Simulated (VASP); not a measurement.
Here is a VASP 6.6.1 calculation.

The input INCAR:

```
PREC     = Accurate       # precision mode
ENCUT    = 520            # plane-wave cutoff, eV
EDIFF    = 1E-6           # SCF threshold, eV
ISMEAR   = 0              # smearing method
SIGMA    = 0.1            # smearing width, eV
LREAL    = False          # projectors in reciprocal space
LASPH    = True           # aspherical terms in the spheres
NELM     = 150            # most SCF steps
ALGO     = Normal         # electronic algorithm
ISIF     = 2              # what is computed and relaxed
LWAVE    = False          # write WAVECAR
LCHARG   = False          # write CHGCAR
ISPIN    = 2              # spin polarisation
MAGMOM   = 2.62 1.76 1.76 1.72 # initial moments
LORBIT   = 11             # projections on sites
LMAXMIX  = 4              # l up to which the mixer works
GGA      = PS             # functional
NBANDS   = 30             # bands
```

KPOINTS

```
Automatic mesh
0
Gamma
  6 6 6
```

File POSCAR:

```
FeCo3
1.0
    3.5721540735     -0.0275255438     -0.0181245131
   -0.0275255438      3.5689489459     -0.0232513138
   -0.0181245131     -0.0232513138      3.5075469810
Fe Co
1 3
Direct
    0.0260725471      0.0326027914     -0.0477834004
    0.4579454134      0.4883795985     -0.0513251958
    0.5097400828     -0.0474838799      0.5185504739
    0.0107045508      0.4478103975      0.4990532067
```

Potentials or basis: VASP PAW PBE potentials, release 64 (Fe, Co).

The run is started by

```console
$ cat potpaw_PBE.64/Fe/POTCAR potpaw_PBE.64/Co/POTCAR > POTCAR
$ mpirun -np 1 vasp_std > vasp.out
```

(1) What does it give for the largest force?

(2) What does it give for the pressure?

(3) What does it give for the net moment?

Results:

(1) 2.940 eV/Å.

(2) -1.0 GPa.

(3) 6.97 μB per cell.

Caveat: the PAW data sets were made with another functional, which shifts forces and pressure a little.

Run time: the PBEsol single point behind this (4 atoms in its input) took 3.6 min on one MPI rank of Intel Xeon Platinum 8559C (Emerald Rapids). The host was shared with other jobs, which can slow a run.
